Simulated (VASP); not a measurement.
# Ti2Co (Fd-3m) in VASP: a series of runs

The runs below take Ti2Co through single point, with PBEsol.

All numbers are computed with VASP 6.6.1; they aren't measurements. Logs are shortened: lines on timing, memory, paths and dates and some standing lists are left out, and cuts for length are marked.

## Step 1: The cell of the first run

The structure is cubic, space group Fd-3m (No. 227). Conventional cell: a = 6.730 Å, b = 6.730 Å, c = 6.730 Å, α = 90.00°, β = 90.00°, γ = 90.00°. Within 3.1 Å of Ti (site symmetry -3m) lie 6 Ti at 2.38 Å and 6 Co at 2.79 Å. Within 3.7 Å of Co (site symmetry -43m) lie 12 Ti at 2.79 Å and 4 Co at 2.91 Å.

## Step 2: Single point, PBEsol, collinear spin, ferromagnetic start

Contents of INCAR:

```
ALGO = Normal
EDIFF = 1E-6
ENCUT = 520
GGA = PS
ISIF = 2
ISMEAR = 0
ISPIN = 2
LASPH = True
LCHARG = True
LELF = True
LMAXMIX = 4
LORBIT = 11
LREAL = False
LVHAR = True
LWAVE = False
MAGMOM = 0 0 0 0 4.5 4.5
NBANDS = 46
NELM = 150
PREC = Accurate
SIGMA = 0.1
```

Contents of KPOINTS:

```
k-points
0
Gamma
  10 10 10
```

Contents of POSCAR:

```
Ti2Co
1.0
    0.0000000000      3.3650000000      3.3650000000
    3.3650000000      0.0000000000      3.3650000000
    3.3650000000      3.3650000000      0.0000000000
Ti Co
4 2
Direct
    0.1250000000      0.1250000000      0.1250000000
    0.6250000000      0.1250000000      0.1250000000
    0.1250000000      0.1250000000      0.6250000000
    0.1250000000      0.6250000000      0.1250000000
    0.5000000000      0.5000000000      0.5000000000
    0.7500000000      0.7500000000      0.7500000000
```

Potentials or basis: VASP PAW PBE potentials, release 64 (Ti_sv, Co).

Run with:

```console
cat potpaw_PBE.64/Ti_sv/POTCAR potpaw_PBE.64/Co/POTCAR > POTCAR
mpirun -np 1 vasp_std > vasp.out
```

OUTCAR:

```text
EDIFF = 1E-6
   ENCUT = 520
   GGA = PS
   ISIF = 2
   ISMEAR = 0
   ISPIN = 2
   LASPH = True
   LORBIT = 11
   LREAL = False
   NELM = 150
   PREC = Accurate

 ion  position               nearest neighbor table
   1  0.125  0.125  0.125-   2 2.38   3 2.38   4 2.38   3 2.38   4 2.38   2 2.38   6 2.79   5 2.79
                             6 2.79   5 2.79   6 2.79   5 2.79
   2  0.625  0.125  0.125-   1 2.38   3 2.38   4 2.38   1 2.38   3 2.38   4 2.38   6 2.79   5 2.79
                             5 2.79   6 2.79   5 2.79   6 2.79
   3  0.125  0.125  0.625-   1 2.38   1 2.38   2 2.38   4 2.38   4 2.38   2 2.38   6 2.79   5 2.79
                             6 2.79   5 2.79   6 2.79   5 2.79
   4  0.125  0.625  0.125-   1 2.38   3 2.38   1 2.38   2 2.38   3 2.38   2 2.38   6 2.79   5 2.79
                             6 2.79   5 2.79   6 2.79   5 2.79
   5  0.500  0.500  0.500-   1 2.79   1 2.79   1 2.79   2 2.79   3 2.79   4 2.79   4 2.79   2 2.79
                             4 2.79   3 2.79   2 2.79   3 2.79   6 2.91   6 2.91   6 2.91   6 2.91
   6  0.750  0.750  0.750-   2 2.79   3 2.79   4 2.79   1 2.79   1 2.79   1 2.79   2 2.79   2 2.79
                             3 2.79   4 2.79   3 2.79   4 2.79   5 2.91   5 2.91   5 2.91   5 2.91

  LATTYP: Found a face centered cubic cell.
 ALAT       =     6.7300000000

  Lattice vectors:

 A1 = (   0.0000000000,   3.3650000000,   3.3650000000)
 A2 = (   3.3650000000,   0.0000000000,   3.3650000000)
 A3 = (   3.3650000000,   3.3650000000,   0.0000000000)

Analysis of symmetry for initial positions (statically):
=====================================================================
 Subroutine PRICEL returns:
 Original cell was already a primitive cell.

 Routine SETGRP: Setting up the symmetry group for a
 face centered cubic supercell.

 Subroutine GETGRP returns: Found 48 space group operations
 (whereof 24 operations were pure point group operations)
 out of a pool of 48 trial point group operations.

The static configuration has the point symmetry T_d .
 The point group associated with its full space group is O_h .

Analysis of symmetry for dynamics (positions and initial velocities):
=====================================================================
 Subroutine PRICEL returns:
 Original cell was already a primitive cell.

 Routine SETGRP: Setting up the symmetry group for a
 face centered cubic supercell.

 Subroutine GETGRP returns: Found 48 space group operations
 (whereof 24 operations were pure point group operations)
 out of a pool of 48 trial point group operations.

The dynamic configuration has the point symmetry T_d .
 The point group associated with its full space group is O_h .

Analysis of structural, dynamic, and magnetic symmetry:
=====================================================================
 Subroutine PRICEL returns:
 Original cell was already a primitive cell.
[... 160 lines left out ...]
  ---------------------------------------------------
  free energy    TOTEN  =       -45.85456470 eV

  energy without entropy =      -45.80924118  energy(sigma->0) =      -45.83190294

 E-fermi :  10.0185     XC(G=0): -13.0092

 val. band max:       10.0183248085   @ k =   0.3000   0.2000   0.1000
 cond. band min:      10.0205419570   @ k =  -0.3000   0.2000   0.0000
 fundamental gap:      0.0022171485
 Fermi energy:        10.0185430114

 spin component 1

 k-point     1 :       0.0000    0.0000    0.0000
  band No.  band energies     occupation
      1     -46.0638      1.00000
      2     -45.3451      1.00000
      3     -45.3451      1.00000
      4     -45.3451      1.00000
      5     -24.2397      1.00000
      6     -22.7806      1.00000
[... 1141 lines left out ...]
     44      13.5091      0.00000
     45      14.1971      0.00000

 [... further k-points ...]

 spin component 2

 k-point     1 :       0.0000    0.0000    0.0000
  band No.  band energies     occupation
      1     -46.0266      1.00000
      2     -45.3096      1.00000
      3     -45.3096      1.00000
      4     -45.3096      1.00000
      5     -24.1779      1.00000
      6     -22.7454      1.00000
[... 1141 lines left out ...]
     44      13.6031      0.00000
     45      14.2233      0.00000

 [... further k-points ...]

 [bands above 45 left out]

------------------------ aborting loop because EDIFF is reached ----------------------------------------

  FORCE on cell =-STRESS in cart. coord.  units (eV):
  Direction    XX          YY          ZZ          XY          YZ          ZX
  --------------------------------------------------------------------------------------
  -------------------------------------------------------------------------------------
  Total        7.6360719      7.6360719      7.6360719      0.0000000      0.0000000      0.0000000
  in kB      160.5444845    160.5444845    160.5444845      0.0000000      0.0000000      0.0000000
  external PRESSURE =     160.5444845 kB  Pullay stress =       0.0000000 kB

 VOLUME and BASIS-vectors are now :
 -----------------------------------------------------------------------------
  energy-cutoff  :      520.00
  volume of cell :       76.21
      direct lattice vectors                 reciprocal lattice vectors
     0.000000000  3.365000000  3.365000000    -0.148588410  0.148588410  0.148588410
     3.365000000  0.000000000  3.365000000     0.148588410 -0.148588410  0.148588410
     3.365000000  3.365000000  0.000000000     0.148588410  0.148588410 -0.148588410

 POSITION                                       TOTAL-FORCE (eV/Angst)
 -----------------------------------------------------------------------------------
      0.84125      0.84125      0.84125         0.000000     -0.000000     -0.000000
      0.84125      2.52375      2.52375         0.000000     -0.000000     -0.000000
      2.52375      2.52375      0.84125         0.000000     -0.000000     -0.000000
      2.52375      0.84125      2.52375         0.000000     -0.000000     -0.000000
      3.36500      3.36500      3.36500         0.000000     -0.000000     -0.000000
      5.04750      5.04750      5.04750        -0.000000      0.000000      0.000000
 -----------------------------------------------------------------------------------
    total drift:                                0.000000      0.000000      0.000000

  FREE ENERGIE OF THE ION-ELECTRON SYSTEM (eV)
  ---------------------------------------------------
  free  energy   TOTEN  =       -45.8545647029 eV

  energy  without entropy=      -45.8092411752  energy(sigma->0) =      -45.83190294

 total charge

# of ion       s       p       d       tot
------------------------------------------
    1        2.306   6.154   2.330  10.790
    2        2.306   6.154   2.330  10.790
    3        2.306   6.154   2.330  10.790
    4        2.306   6.154   2.330  10.790
    5        0.455   0.460   7.207   8.121
    6        0.455   0.460   7.207   8.121
--------------------------------------------------
tot         10.133  25.536  23.735  59.404

 magnetization (x)

# of ion       s       p       d       tot
------------------------------------------
    1       -0.000  -0.005   0.044   0.039
    2       -0.000  -0.005   0.044   0.039
    3       -0.000  -0.005   0.044   0.039
    4       -0.000  -0.005   0.044   0.039
    5        0.003  -0.004   0.522   0.520
    6        0.003  -0.004   0.522   0.520
--------------------------------------------------
tot          0.006  -0.027   1.219   1.198
```

OSZICAR:

```text
N       E                     dE             d eps       ncg     rms          rms(c)
DAV:   1     0.838013234621E+03    0.83801E+03   -0.30614E+04  8672   0.190E+03
DAV:   2     0.625371944164E+02   -0.77548E+03   -0.74681E+03  8654   0.541E+02
DAV:   3    -0.386302600602E+02   -0.10117E+03   -0.93679E+02 12120   0.182E+02
[... 12 lines left out ...]
DAV:  16    -0.458545473548E+02    0.28281E-03   -0.59634E-04 13288   0.247E-01    0.434E-02
DAV:  17    -0.458545573859E+02   -0.10031E-04   -0.74054E-05 10536   0.503E-02    0.201E-02
DAV:  18    -0.458545625726E+02   -0.51867E-05   -0.10737E-05 10908   0.302E-02    0.155E-02
DAV:  19    -0.458545643633E+02   -0.17907E-05   -0.30249E-06  7810   0.153E-02    0.145E-02
DAV:  20    -0.458545647029E+02   -0.33958E-06   -0.27396E-06  7856   0.150E-02
   1 F= -.45854565E+02 E0= -.45831903E+02  d E =-.453235E-01  mag=     1.1326
```

stdout:

```text
POSCAR found type information on POSCAR TiCo
 POSCAR found :  2 types and       6 ions
 scaLAPACK will be used
 -----------------------------------------------------------------------------
|                                                                             |
|                                                                             |
|     You enforced a specific xc type in the INCAR file but a different       |
|     I HOPE YOU KNOW WHAT YOU ARE DOING!                                     |
|                                                                             |
 -----------------------------------------------------------------------------

 LDA part: xc-table for (Slater+PW92), standard interpolation
 POSCAR, INCAR and KPOINTS ok, starting setup
 FFT: planning ... GRIDC
 FFT: planning ... GRID_SOFT
 FFT: planning ... GRID
 WAVECAR not read
 entering main loop
```

Wall time 3.8 min (1 thread of Intel Xeon 6975P-C (Granite Rapids), shared host); peak memory 0.39 GiB.

What came out:

| Quantity | Value |
| --- | --- |
| Free energy | -45.8546 eV |
| Pressure | 16.1 GPa |
| Net moment | 1.13 μB per cell |
| Site moments | Ti +0.04; Co +0.52 μB |
| Valence electrons inside the program's atomic spheres | Ti 10.79; Co 8.12 |

Caveat: the cell stands under pressure; the PAW data sets were made with another functional, which shifts forces and pressure a little.

## Step 3: Single point, PBEsol, collinear spin, antiferromagnetic start

Contents of INCAR:

```
SYSTEM = Ti2Co
PREC = Accurate
ENCUT = 520
EDIFF = 1E-7
ISMEAR = 0
SIGMA = 0.1
LREAL = .False.
LASPH = .True.
NELM = 150
ALGO = Fast
ISIF = 2
LWAVE = .False.
LCHARG = .False.
ISPIN = 2
MAGMOM = 0 0 0 0 3 -3
LORBIT = 11
LMAXMIX = 4
GGA = PS
NBANDS = 46
```

Contents of KPOINTS:

```
Automatic mesh
0
Gamma
  10 10 10
  0 0 0
```

POSCAR is that of step 2.

Potentials or basis: VASP PAW PBE potentials, release 64 (Ti_sv, Co).

Run with:

```console
cat potpaw_PBE.64/Ti_sv/POTCAR potpaw_PBE.64/Co/POTCAR > POTCAR
mpirun -np 1 vasp_std > vasp.out
```

OUTCAR:

```text
SYSTEM = Ti2Co
   PREC = Accurate
   ENCUT = 520
   EDIFF = 1E-7
   ISMEAR = 0
   LREAL = .False.
   LASPH = .True.
   NELM = 150
   ISIF = 2
   ISPIN = 2
   LORBIT = 11
   GGA = PS

 ion  position               nearest neighbor table
   1  0.125  0.125  0.125-   2 2.38   3 2.38   4 2.38   3 2.38   4 2.38   2 2.38   6 2.79   5 2.79
                             6 2.79   5 2.79   6 2.79   5 2.79
   2  0.625  0.125  0.125-   1 2.38   3 2.38   4 2.38   1 2.38   3 2.38   4 2.38   6 2.79   5 2.79
                             5 2.79   6 2.79   5 2.79   6 2.79
   3  0.125  0.125  0.625-   1 2.38   1 2.38   2 2.38   4 2.38   4 2.38   2 2.38   6 2.79   5 2.79
[... 2561 lines left out ...]
      0.84125      0.84125      0.84125         0.000000     -0.000000     -0.000000
      0.84125      2.52375      2.52375         0.000000     -0.000000     -0.000000
      2.52375      2.52375      0.84125         0.000000     -0.000000     -0.000000
      2.52375      0.84125      2.52375         0.000000     -0.000000     -0.000000
      3.36500      3.36500      3.36500         0.000000      0.000000      0.000000
      5.04750      5.04750      5.04750        -0.000000     -0.000000     -0.000000
 -----------------------------------------------------------------------------------
    total drift:                                0.000000      0.000000      0.000000

  FREE ENERGIE OF THE ION-ELECTRON SYSTEM (eV)
  ---------------------------------------------------
  free  energy   TOTEN  =       -45.8471734623 eV

  energy  without entropy=      -45.7975617831  energy(sigma->0) =      -45.82236762

 total charge

# of ion       s       p       d       tot
------------------------------------------
    1        2.305   6.155   2.327  10.787
    2        2.305   6.155   2.327  10.787
    3        2.305   6.155   2.327  10.787
    4        2.305   6.155   2.327  10.787
    5        0.454   0.458   7.214   8.126
    6        0.454   0.458   7.214   8.126
--------------------------------------------------
tot         10.127  25.535  23.736  59.398

 magnetization (x)

# of ion       s       p       d       tot
------------------------------------------
    1        0.000   0.000   0.000   0.000
    2        0.000   0.000   0.000   0.000
    3        0.000   0.000   0.000   0.000
    4        0.000   0.000   0.000   0.000
    5       -0.000  -0.000  -0.000  -0.000
    6        0.000   0.000   0.000   0.000
--------------------------------------------------
tot          0.000   0.000   0.000   0.000
```

OSZICAR:

```text
N       E                     dE             d eps       ncg     rms          rms(c)
DAV:   1     0.835194266291E+03    0.83519E+03   -0.30666E+04  8672   0.191E+03
DAV:   2     0.615420584219E+02   -0.77365E+03   -0.74615E+03  8654   0.540E+02
DAV:   3    -0.376705163575E+02   -0.99213E+02   -0.91028E+02 11896   0.182E+02
[... 12 lines left out ...]
RMM: 115    -0.458471726953E+02   -0.38280E-06   -0.23363E-06  8710   0.564E-03    0.289E-03
RMM: 116    -0.458471731292E+02   -0.43385E-06   -0.33174E-06 12612   0.848E-03    0.211E-03
RMM: 117    -0.458471732643E+02   -0.13511E-06   -0.15407E-06  7891   0.429E-03    0.184E-03
RMM: 118    -0.458471733704E+02   -0.10606E-06   -0.14522E-06  8888   0.480E-03    0.105E-03
RMM: 119    -0.458471734137E+02   -0.43320E-07   -0.10162E-06  7075   0.387E-03    0.114E-03
RMM: 120    -0.458471734623E+02   -0.48669E-07   -0.96057E-07  6457   0.371E-03
   1 F= -.45847173E+02 E0= -.45822368E+02  d E =-.496117E-01  mag=     0.0000
```

stdout:

```text
[... 51 lines left out ...]
 num prob  num prob  num prob  num prob  num prob  num prob  num prob  num prob  num prob  num prob  num prob  num prob  num prob  num prob  num prob  num prob  num prob  num prob  num prob  num prob  num prob  num prob  num prob  num prob  num prob  num prob  num prob  num prob  num prob  num prob  num prob  num prob  num prob  num prob  num prob  num prob  num prob  num prob  num prob  num prob  num prob  num prob  num prob  num prob  num prob  num prob  num prob  num prob WARNING in EDDRMM: call to ZHEGV failed, returncode =   8  4     41
 num prob  num prob  num prob  num prob  num pr
```

It took 24 min on 1 thread of Intel Xeon 6975P-C (Granite Rapids), shared host; peak memory 0.4 GiB.

What came out:

```yaml
Free_energy: -45.8472 eV
Pressure: 15.5 GPa
Band_gap_on_the_k_mesh: zero (filled and empty bands overlap)
Net_moment: 0.00 μB per cell
Valence_electrons_inside_the_program's_atomic_spheres: Ti 10.79; Co 8.13
```

Caveat: the cell stands under pressure; the moments typed at the start vanished in this run; the PAW data sets were made with another functional, which shifts forces and pressure a little.

[end of part 1 of 2]
